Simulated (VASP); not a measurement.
Set up this calculation in VASP 6.6.1, as the native input.

- Task: single point
- Functional: PBE
- Potentials or basis: VASP PAW PBE potentials, release 64 (Si)
- Cutoff: 520 eV
- k mesh: 15 × 15 × 1
- Occupations: gaussian, width 0.1 eV
- Spin: no spin polarisation
- Dipole correction: yes
- Further INCAR settings: ALGO = Normal; EDIFF = 1e-06; NBANDS = 11

The structure of Si lies in POSCAR:

```
Si
1.0
    3.9370000000      0.0000000000      0.0000000000
   -1.9685000000      3.4095420147      0.0000000000
    0.0000000000      0.0000000000     28.0000000000
Si
2
Direct
    0.3333333333      0.6666666667      0.5000000000
    0.6666666667      0.3333333333      0.5000000000
```

These files were run (other wordings do the same):

INCAR

```
SYSTEM = Si
  PREC = Accurate
  ENCUT = 520
  EDIFF = 1E-6
  ISMEAR = 0
  SIGMA = 0.1
  LREAL = .FALSE.
  LASPH = .TRUE.
  NELM = 60
  ALGO = Normal
  ISIF = 2
  LWAVE = .FALSE.
  LCHARG = .TRUE.
  LDIPOL = .TRUE.
  IDIPOL = 3
  DIPOL = 0.5 0.5 0.500
  GGA = PE
  LELF = .TRUE.
  LVHAR = .TRUE.
  LVACPOTAV = .TRUE.
  NBANDS = 11
```

KPOINTS

```
regular mesh
0
G
  15 15 1
  0 0 0
```

Potentials or basis: VASP PAW PBE potentials, release 64 (Si).

The run is started by

```sh
$ cat potpaw_PBE.64/Si/POTCAR > POTCAR
$ mpirun -np 1 vasp_std > vasp.out
```

It gave:

```yaml
Band_gap_on_the_k_mesh: zero (filled and empty bands touch)
```

Wall time 110 s on 1 thread of Intel(R) Xeon(R) 6975P-C (Granite Rapids) (shared host), peak memory 0.46 GiB.
